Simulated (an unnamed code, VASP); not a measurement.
## One calculation of K, two programs

```
K
1.0
     7.98311    0.82868    0.15204
     1.40542    9.84739   -0.40893
     3.07571   -2.62986    5.92934
K
6
Cartesian
  6.2542 6.2412 0.1317
  9.9737 8.7008 -0.9075
  2.4780 3.8363 1.2341
  6.7840 2.0244 2.2321
  3.0508 -0.4291 3.2387
  8.6943 7.8561 4.0464
```

Alike in both runs: functional PBE; k mesh 4 × 2 × 4; occupations gaussian, width 0.1 eV; no spin polarisation.

The unnamed code relaxed the structure, and its values are those at the end. VASP's run is a single point on that final structure, the one shown.

```csv
,VASP,unnamed code
version,VASP 6.6.1,unnamed code
potentials or method,"VASP PAW PBE potentials, release 64 (K_sv), cutoff 520 eV","scalar-relativistic, plane waves, PAW"
valence electrons in the cell,54,54
```

|  | VASP | unnamed code | unnamed code less VASP |
| --- | --- | --- | --- |
| gap on the k mesh at the Fermi level (eV) | none | none | - |
| pressure (GPa) | 0.0 | 0.0 | +0.01 |
| rms of the force components (eV/Å) | 0.009 | 0.009 | 0.0000 |

A gap of «none» marks a metal or a gap that the smearing closes.

The k mesh is coarse, so the values compare programs but aren't converged.
